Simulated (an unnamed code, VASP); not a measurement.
Li in VASP and in the unnamed code

```
Li
1.0
     6.96288    0.00000    0.00000
     0.00000    6.96288    0.00000
     0.00000    0.00000    2.55318
Li
6
Direct
  0.17680 0.32320 0.00000
  0.32320 0.82320 0.00000
  0.82320 0.67680 0.00000
  0.67680 0.17680 0.00000
  0.00000 0.00000 0.00000
  0.50000 0.50000 0.00000
```

Alike in both runs: task relaxation of cell and atoms; functional PBE; k mesh 6 × 6 × 14; occupations gaussian, width 0.1 eV; no spin polarisation.

|  | VASP | unnamed code |
| --- | --- | --- |
| version | VASP 6.6.1 | unnamed code |
| potentials or method | VASP PAW PBE potentials, release 64 (Li_sv) | scalar-relativistic, plane waves, PAW |
| plane-wave cutoff (eV) | 600 | 420 |
| valence electrons in the cell | 18 | 18 |

VASP gave:

```
gap on the k mesh at the Fermi level, each at its own relaxed structure (eV)  : none
relaxed volume (Å³/atom)                                                      : 21.32
relaxed length of the cell vector where the two differ most in proportion (Å) : 2.776
```

Q: Estimate the unnamed code's values.

A: gap on the k mesh at the Fermi level, each at its own relaxed structure (eV): none; relaxed volume (Å³/atom): 21.48; relaxed length of the cell vector where the two differ most in proportion (Å): 2.784.

A gap of «none» marks a metal or a gap that the smearing closes.

Noted on VASP's run: the cutoff is under 1.25 times that of the potentials, so the pressure is a little rough.

Time and hardware:

- unnamed code: 43 s of wall time on 1 thread of an Intel Xeon Platinum 8488C (Sapphire Rapids), started by `dft run input.yaml --threads 1 --pin off --max-ram 2048MiB --backend cpu --events-out ev --progress --plain --runs-dir out`.

Each time is that of a single run on a host shared with other jobs, which can slow it. The unnamed code's time covers its whole relaxation, of 7 steps. The unnamed code was a development build. These times show the scale of the cost.
